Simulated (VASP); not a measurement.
# Zn8H15O16 (a cell with a defect) in VASP: a series of runs

Runs on Zn8H15O16 (a cell with a defect). Level: PBE+D3(BJ). Tasks: single point.

All numbers are computed with VASP 6.6.1; they aren't measurements. Logs are shortened: lines on timing, memory, paths and dates and some standing lists are left out, and cuts for length are marked.

## 1. The cell of the first run

The cell holds a defect, 39 atoms: a = 7.263 Å, b = 7.263 Å, c = 8.270 Å, α = 90.00°, β = 90.00°, γ = 86.38°.

## 2. Single point, PBE+D3(BJ)

The input, INCAR:

```
  PREC = Accurate
  ENCUT = 520
  EDIFF = 1E-6
  ISMEAR = -1
  SIGMA = 0.05
  LREAL = Auto
  LASPH = True
  NELM = 120
  ALGO = Normal
  ISIF = 2
  LWAVE = False
  LCHARG = True
  GGA = PE
  IVDW = 12
  LELF = True
  LVHAR = True
  NBANDS = 128
  NELECT = 208.0
  GGA_COMPAT = False
```

The input, KPOINTS:

```
regular mesh
0
Gamma
  1 1 1
```

The input, POSCAR:

```
Zn8H15O16
1.0
   -4.9709180000     -5.2956960000      0.0000000000
    4.9709180000     -5.2956960000      0.0000000000
    0.0000000000      0.0000000000      8.2699370000
Zn H O
8 15 16
Direct
    0.9427258749      0.9113835755      0.8803452795
    0.8152692628      0.3502243758      0.3806437703
    0.1273240184      0.5684296653      0.1275342243
    0.1808505903      0.1314029832      0.6435115527
    0.4782999784      0.4051344182      0.8645652319
    0.3065025582      0.8398245724      0.3629894641
    0.5863632047      0.0678473089      0.1103998737
    0.6663603701      0.7344564441      0.6112984899
    0.7709850138      0.4562946488      0.7433551187
    1.0010083790      0.8597668619      0.2891194939
    0.1362811404      0.2612681147      0.2875959031
    0.1586144419      0.4288059840      0.7348544493
    0.8632170104      0.6631734772      0.3764115736
    0.9495831350      0.6191813862      0.8502120391
    0.3435366760      0.6485708770      0.6073202251
    0.9225900865      0.1306236932      0.1265789570
    0.2877252200      0.9281300708      0.8133193760
    0.5090819634      0.3357739346      0.2675352908
    0.6122323173      0.7471168598      0.2541978252
    0.6162203955      0.0849905502      0.7960399215
    0.3443247043      0.1636538504      0.3989389520
    0.8255921897      0.1581500795      0.6464982744
    0.4825359753      0.6056118338      0.0951760576
    0.7408310487      0.6197266571      0.3856861304
    1.0356237262      0.6673818844      0.9252912084
    0.8881852279      0.2732485100      0.6139708199
    0.4179040425      0.4943084410      0.0853331773
    0.6815843764      0.5426361982      0.7926299801
    0.0717332263      0.7480268204      0.2985754305
    0.0519514276      0.3277153811      0.2132422532
    0.2644303375      0.3559224924      0.7203561527
    0.2288876096      0.1117663857      0.4052993390
    0.5176445480      0.1251415938      0.8802122676
    0.3971507772      0.7759339316      0.5767758569
    0.8565884322      0.0228993631      0.0787309504
    0.1714600803      1.0058733618      0.8387246481
    0.5912986687      0.2400556991      0.2927591831
    0.5166900613      0.8059122935      0.1834959565
    0.7750601099      0.9411260156      0.6946969487
```

Potentials or basis: VASP PAW PBE potentials, release 64 (Zn, H, O).

Launch:

```console
> cat potpaw_PBE.64/Zn/POTCAR potpaw_PBE.64/H/POTCAR potpaw_PBE.64/O/POTCAR > POTCAR
> mpirun -np 1 vasp_gam > vasp.out
```

OUTCAR:

```text
PREC = Accurate
   ENCUT = 520
   EDIFF = 1E-6
   ISMEAR = -1
   LREAL = Auto
   LASPH = True
   NELM = 120
   ISIF = 2
   GGA = PE
   IVDW = 12
   NELECT = 208.0
 IVDW          = 12

 ion  position               nearest neighbor table
   1  0.943  0.911  0.880-  36 1.87  25 1.89  35 1.92  39 1.96
   2  0.815  0.350  0.381-  37 1.99  24 2.00  26 2.07  30 2.21
   3  0.127  0.568  0.128-  25 1.92  29 1.95  30 1.99  27 2.17
   4  0.181  0.131  0.644-  36 1.86  31 1.89  32 2.00  26 2.32
   5  0.478  0.405  0.865-  28 1.93  27 1.98  31 2.01  33 2.04
   6  0.307  0.840  0.363-  34 1.93  29 1.94  32 2.05  38 2.13
   7  0.586  0.068  0.110-  37 1.96  35 1.99  33 2.00  38 2.09
   8  0.666  0.734  0.611-  39 1.87  34 1.98  28 2.05  24 2.10
   9  0.771  0.456  0.743-  28 0.96
  10  0.001  0.860  0.289-  29 0.94
  11  0.136  0.261  0.288-  30 0.97
  12  0.159  0.429  0.735-  31 0.91
  13  0.863  0.663  0.376-  24 0.96
  14  0.950  0.619  0.850-  25 0.96
  15  0.344  0.649  0.607-  34 1.06
  16  0.923  0.131  0.127-  35 1.02
  17  0.288  0.928  0.813-  36 1.01
[... 6 lines left out ...]
  24  0.741  0.620  0.386-  13 0.96   2 2.00   8 2.10
  25  0.036  0.667  0.925-  14 0.96   1 1.89   3 1.92
  26  0.888  0.273  0.614-  22 1.01   2 2.07   4 2.32
  27  0.418  0.494  0.085-  23 0.96   5 1.98   3 2.17
  28  0.682  0.543  0.793-   9 0.96   5 1.93   8 2.05
  29  0.072  0.748  0.299-  10 0.94   6 1.94   3 1.95
  30  0.052  0.328  0.213-  11 0.97   3 1.99   2 2.21
  31  0.264  0.356  0.720-  12 0.91   4 1.89   5 2.01
  32  0.229  0.112  0.405-  21 0.94   4 2.00   6 2.05
  33  0.518  0.125  0.880-  20 1.03   7 2.00   5 2.04
  34  0.397  0.776  0.577-  15 1.06   6 1.93   8 1.98
  35  0.857  0.023  0.079-  16 1.02   1 1.92   7 1.99
  36  0.171  0.006  0.839-  17 1.01   4 1.86   1 1.87
  37  0.591  0.240  0.293-  18 0.91   7 1.96   2 1.99
  38  0.517  0.806  0.183-  19 0.98   7 2.09   6 2.13
  39  0.775  0.941  0.695-   8 1.87   1 1.96

  LATTYP: Found a base centered orthorhombic cell.
 ALAT       =     9.9418360000
 B/A-ratio  =     1.0653356181
 C/A-ratio  =     0.8318319675

  Lattice vectors:

 A1 = (  -4.9709180000,   5.2956960000,   0.0000000000)
 A2 = (  -4.9709180000,  -5.2956960000,   0.0000000000)
 A3 = (   0.0000000000,   0.0000000000,   8.2699370000)

Analysis of symmetry for initial positions (statically):
=====================================================================
 Subroutine PRICEL returns:
 Original cell was already a primitive cell.

 Routine SETGRP: Setting up the symmetry group for a
 base centered orthorhombic supercell.
[... 173 lines left out ...]
   IBRION =     -1    ionic relax: 0-MD 1-quasi-New 2-CG
   NFREE  =      0    steps in history (QN), initial steepest desc. (CG)
   ISIF   =      2    stress and relaxation
   ISYM   =      2    0-nonsym 1-usesym 2-fastsym
   POTIM  = 0.5000    time-step for ionic-motion
   TEBEG  =    0.0;   TEEND  =   0.0 temperature during run
   PSTRESS=    0.0 pullay stress
   NELECT =     208.0000    total number of electrons
   NUPDOWN=      -1.0000    fix difference up-down
   EMIN   =  10.00;   EMAX   =-10.00  energy-range for DOS
   EFERMI =   0.00;   METHOD = LEGACY
   ISMEAR =    -1;   SIGMA  =   0.05  broadening in eV -4-tet -1-fermi 0-gaus
   EFERMI_NEDOS =   21; number of points for ismear=-14 and -15
   IALGO  =     38    algorithm
   IMIX   =      4    mixing-type and parameters
     AMIX     =   0.40;   BMIX     =  1.00
     AMIX_MAG =   1.60;   BMIX_MAG =  1.00
  volume/ion in A,a.u.               =      11.16        75.34
  Fermi-wavevector in a.u.,A,eV,Ry     =   1.279770  2.418415 22.283782  1.637812
  Thomas-Fermi vector in A             =   2.412237
   LORBIT       =      0    0 simple, 1 ext, 2 COOP (PROOUT), +10 PAW based schemes
   GGA     = PE    functional components
   LHFCALC =     F    Hartree Fock is set to
   AEXX    =    0.0000 exact exchange contribution
   IVDW    =    12    specifies the selected vdW correction
   LEPSILON=     F    determine dielectric tensor
   LRPA    =     F    only Hartree local field effects (RPA)
 non-spin polarized calculation
  energy-cutoff  :      520.00
  volume of cell :      435.40
 maximum number of plane-waves:      5888
 NGX is ok and might be reduce to    54
   NGX = 27   NGY = 27   NGZ = 31

 number of electron     208.0000011 magnetization

 Free energy of the ion-electron system (eV)
  ---------------------------------------------------
  ext. energy  EPLUGINS =         0.00000000
  ---------------------------------------------------
  free energy    TOTEN  =      -180.22072094 eV

  energy without entropy =     -180.22072009  energy(sigma->0) =     -180.22072052

 E-fermi :   0.3345     XC(G=0):  -8.5912

 val. band max:       -0.4228376885   @ k =   0.0000   0.0000   0.0000
 cond. band min:       1.0919290492   @ k =   0.0000   0.0000   0.0000
 fundamental gap:      1.5147667377
 Fermi energy:         0.3345494285

 k-point     1 :       0.0000    0.0000    0.0000
  band No.  band energies     occupation
      1     -20.8050      2.00000
      2     -20.6496      2.00000
      3     -20.2251      2.00000
      4     -19.9283      2.00000
      5     -19.8776      2.00000
      6     -19.6719      2.00000
[... 108 lines left out ...]
    115       5.9122      0.00000
    116       6.0881      0.00000
 [bands above 116 left out]

------------------------ aborting loop because EDIFF is reached ----------------------------------------

 Edisp (eV)   -3.53101

 E8    (eV) :    -1.1019

  FORCE on cell =-STRESS in cart. coord.  units (eV):
  Direction    XX          YY          ZZ          XY          YZ          ZX
  --------------------------------------------------------------------------------------
  -------------------------------------------------------------------------------------
  Total      15.43676    10.70745    -0.71188    -1.50755    -1.44052    -4.00223
  in kB      56.80348    39.40079    -2.61953    -5.54742    -5.30076   -14.72722
  external pressure =       31.19 kB  Pullay stress =        0.00 kB

 VOLUME and BASIS-vectors are now :
 -----------------------------------------------------------------------------
  energy-cutoff  :      520.00
  volume of cell :      435.40
      direct lattice vectors                 reciprocal lattice vectors
    -4.970918000 -5.295696000  0.000000000    -0.100585043 -0.094416296  0.000000000
     4.970918000 -5.295696000  0.000000000     0.100585043 -0.094416296  0.000000000
     0.000000000  0.000000000  8.269937000     0.000000000  0.000000000  0.120919905

 POSITION                                       TOTAL-FORCE (eV/Angst)
 -----------------------------------------------------------------------------------
     -0.15580     -9.81880      7.28040         1.501548      0.523872     -0.520300
     -2.31170     -6.17210      3.14790        -0.643719     -0.061542      0.471548
      2.19270     -3.68450      1.05470        -1.194418      0.441633     -0.645899
     -0.24580     -1.65360      5.32180         1.113771      0.606685     -0.995306
     -0.36370     -4.67840      7.14990        -0.427508      1.016283      0.266760
      2.65110     -6.07060      3.00190        -0.392274     -0.719811     -0.715715
[... 31 lines left out ...]
      1.43770     -7.00410      1.51750         1.932553     -0.263683      0.482093
      0.82550     -9.08840      5.74510         0.089837     -0.495155      0.175978
 -----------------------------------------------------------------------------------
    total drift:                               -0.004626     -0.007480      0.001241

  FREE ENERGIE OF THE ION-ELECTRON SYSTEM (eV)
  ---------------------------------------------------
  free  energy   TOTEN  =      -183.7517312213 eV

  energy  without entropy=     -183.7517303689  energy(sigma->0) =     -183.75173080
```

OSZICAR:

```text
N       E                     dE             d eps       ncg     rms          rms(c)
DAV:   1     0.344449561480E+04    0.34445E+04   -0.10275E+05   264   0.215E+03
DAV:   2     0.546852706907E+03   -0.28976E+04   -0.27368E+04   288   0.615E+02
DAV:   3    -0.141000583217E+03   -0.68785E+03   -0.66114E+03   280   0.267E+02
[... 11 lines left out ...]
DAV:  15    -0.180220749769E+03    0.73386E-04   -0.92207E-04   304   0.198E-01    0.741E-02
DAV:  16    -0.180220711903E+03    0.37865E-04   -0.23371E-04   336   0.112E-01    0.406E-02
DAV:  17    -0.180220719122E+03   -0.72185E-05   -0.14268E-04   344   0.684E-02    0.144E-02
DAV:  18    -0.180220720784E+03   -0.16621E-05   -0.27001E-05   336   0.405E-02    0.108E-02
DAV:  19    -0.180220720942E+03   -0.15806E-06   -0.94833E-06   344   0.310E-02
   1 F= -.18375173E+03 E0= -.18375173E+03  d E =-.852437E-06
```

stdout:

```text
POSCAR found type information on POSCAR ZnH O
 POSCAR found :  3 types and      39 ions
 scaLAPACK will be used
 LDA part: xc-table for (Slater+PW92), standard interpolation
 POSCAR, INCAR and KPOINTS ok, starting setup
 FFT: planning ... GRIDC
 FFT: planning ... GRID_SOFT
 FFT: planning ... GRID
 WAVECAR not read
 entering main loop
 the old and the new charge density differ
 old charge density:   207.00000 new  208.00000
    0.367E+01
```

Run time: 4.4 min. Hardware: 1 thread of Intel Xeon (Emerald Rapids), shared host; peak memory 0.42 GiB.

Results:

| Property | Result |
| --- | --- |
| Free energy | -183.7517 eV |
| Largest force | 4.248 eV/Å |
| Dispersion energy per atom | -0.091 eV |

Forces on the atoms (eV/Å):
```
Zn   1.502  0.524 -0.520
Zn  -0.644 -0.062  0.472
Zn  -1.194  0.442 -0.646
Zn   1.114  0.607 -0.995
Zn  -0.428  1.016  0.267
Zn  -0.392 -0.720 -0.716
Zn  -0.809  0.251 -0.931
Zn  -0.052 -0.387  0.257
H   -1.365  0.532 -0.581
H    2.236 -0.293 -1.025
H   -0.587  0.101  0.286
H    3.494  0.510  0.618
H   -0.332 -1.051 -0.291
H   -0.339  1.220  0.227
H    0.956 -2.328 -0.525
H   -0.411  0.955 -0.929
H    1.101  0.513  0.936
H    3.956 -0.696 -1.380
H   -0.490 -0.237  0.258
H   -0.214  0.626  0.938
H   -0.883 -2.150 -0.201
H   -0.197  0.063 -0.380
H    0.678 -1.134  0.365
O    0.130  0.738  0.852
O   -1.095  0.160  0.089
O   -0.174 -0.303 -0.862
O    0.347  2.155 -0.288
O    0.905 -0.411 -0.106
O   -2.097  0.130  0.955
O    2.117  0.559 -0.221
O   -2.349 -2.490 -0.696
O   -0.271  1.693  0.815
O   -0.044 -0.882 -0.032
O   -0.927  3.028  0.740
O    0.497 -1.349  1.723
O   -2.040 -1.231 -0.611
O   -3.720  0.658  1.480
O    1.933 -0.264  0.482
O    0.090 -0.495  0.176
```

Caveat: the k points lie up to 0.87 Å⁻¹ apart, too coarse for converged energies, forces and pressures; the cell carries a net charge on a neutralising background, which shifts energy and pressure; the cell is charged against a uniform background, so pressure and absolute levels hang on convention.

## 3. Single point, PBE+D3(BJ)

The input, INCAR:

```
PREC = Accurate ; ENCUT = 520
EDIFF = 1E-6 ; ISMEAR = -1
SIGMA = 0.05 ; LREAL = Auto
LASPH = True ; NELM = 120
ALGO = Normal ; ISIF = 2
LWAVE = False ; LCHARG = False
GGA = PE ; IVDW = 12
NBANDS = 128 ; NELECT = 208.0
GGA_COMPAT = False
```

The input, KPOINTS:

```
Automatic mesh
0
Gamma
  1 1 1
```

The input, POSCAR:

```
Zn8H15O16
1.0
   -4.9709180000     -5.2956960000      0.0000000000
    4.9709180000     -5.2956960000      0.0000000000
    0.0000000000      0.0000000000      8.2699370000
Zn H O
8 15 16
Direct
    0.9249512662      0.9624493701      0.8718567022
    0.8559982245      0.3793257065      0.4503540958
    0.0593176417      0.5293113129      0.1263975772
    0.1777743353      0.1713771266      0.6032089483
    0.3807404654      0.3996102194      0.8663790305
    0.3600764507      0.8262076562      0.3493013308
    0.6449401860      0.0879002187      0.1344750268
    0.6623998545      0.7223284230      0.6405490151
    0.6451831474      0.3259262214      0.6762082952
    1.0087221566      0.8754872089      0.2488047974
    0.2339161485      0.2083675476      0.2826623709
    0.1192202853      0.4852894902      0.6386747565
    0.9575580447      0.7156308997      0.4946470572
    0.7620277575      0.5365362084      0.9591971499
    0.4396316314      0.5208842290      0.4540421529
    0.9900151928      0.1394680706      0.1391788112
    0.2200497807      0.8991798730      0.8693173842
    0.5590242442      0.4086294882      0.2937386343
    0.7610548771      0.8311626520      0.3209214290
    0.5964117033      0.0790424769      0.8873586341
    0.5166588125      0.0928739100      0.5238008464
    0.8867660074      0.0887242775      0.5619510765
    0.4224740388      0.6201839990      0.1125643400
    0.8818967657      0.6281408196      0.5459412811
    0.8728629550      0.5454586405      0.9041302249
    0.9542862356      0.1441340665      0.4896651571
    0.3210145497      0.6027733717      0.0312819795
    0.5626092724      0.4440195069      0.6476832895
    0.0925285614      0.7735898865      0.2757457524
    0.1465928046      0.2647601129      0.1961562706
    0.1838083216      0.3963042831      0.6979013262
    0.3863849808      0.0934008680      0.4626032822
    0.4857735146      0.1116172722      0.9523772672
    0.3324270616      0.5800875541      0.3782374642
    0.9021303488      0.1015337588      0.0564091359
    0.1502036958      0.9289934485      0.7649151378
    0.6918848714      0.3257150815      0.3042586661
    0.6401966157      0.9001486005      0.3099660856
    0.7371153858      0.9484043268      0.7071637910
```

Potentials or basis: VASP PAW PBE potentials, release 64 (Zn, H, O).

Launch:

```console
> cat potpaw_PBE.64/Zn/POTCAR potpaw_PBE.64/H/POTCAR potpaw_PBE.64/O/POTCAR > POTCAR
> mpirun -np 1 vasp_gam > vasp.out
```

It took 2 min on 1 thread of Intel Xeon 8481C, shared host; peak memory 0.42 GiB.

It converged, with:

```yaml
Free_energy: -176.6112 eV
Largest_force: 6.827 eV/Å
Dispersion_energy_per_atom: -0.092 eV
```

Forces in eV/Å, atoms in the order of the input:
```
Zn   0.142  1.026 -0.910
Zn   0.891 -2.333  1.008
Zn  -0.587 -0.635 -0.402
Zn  -2.260  0.627  0.083
Zn   0.250 -0.183 -0.098
Zn   0.965 -1.247  0.592
Zn  -0.099 -0.962  1.909
Zn  -0.349  0.398  1.243
H    2.176 -0.876 -0.479
H    1.032 -0.301 -0.550
H    1.699 -0.371 -1.166
H    3.092 -0.968 -1.209
H   -0.294 -0.597 -0.631
H    1.354  1.800  1.239
H    2.106  1.119 -1.237
H   -0.395 -1.470  0.191
H    0.323 -0.371 -1.804
H   -3.417 -1.006  0.471
H    0.549  0.512 -0.202
H    0.006  0.488 -1.450
H    1.703  2.208 -1.737
H    0.395  5.448  4.095
H    0.534  1.420 -0.835
O   -1.775  0.937 -0.922
O   -1.591 -2.569  0.534
O   -1.298 -3.981 -3.656
O   -1.227 -0.425 -0.512
O   -1.415  0.147  1.390
O   -0.071  0.605 -0.173
O   -0.305 -0.165  0.865
O   -2.709 -0.142  2.984
O   -1.842 -0.535  1.204
O    1.252 -0.796 -0.047
O   -4.162 -0.863  2.223
O    0.872  1.988  0.021
O   -1.140 -0.989  1.101
O    4.785  3.094 -3.100
O   -0.320  0.235 -0.483
O    1.131 -0.266  0.453
```

Levels at points of the mesh, in eV from the Fermi level:
```tsv
k point	band 101	band 102	band 103	band 104	band 105	band 106	band 107	band 108
(0.00, 0.00, 0.00)	-1.16	-1.09	-0.82	-0.69	0.69	2.64	3.13	3.68
```

Caveat: the k points lie up to 0.87 Å⁻¹ apart, too coarse for converged energies, forces and pressures; the cell carries a net charge on a neutralising background, which shifts energy and pressure; the cell is charged against a uniform background, so pressure and absolute levels hang on convention; the atoms stand as in a frame of molecular dynamics.
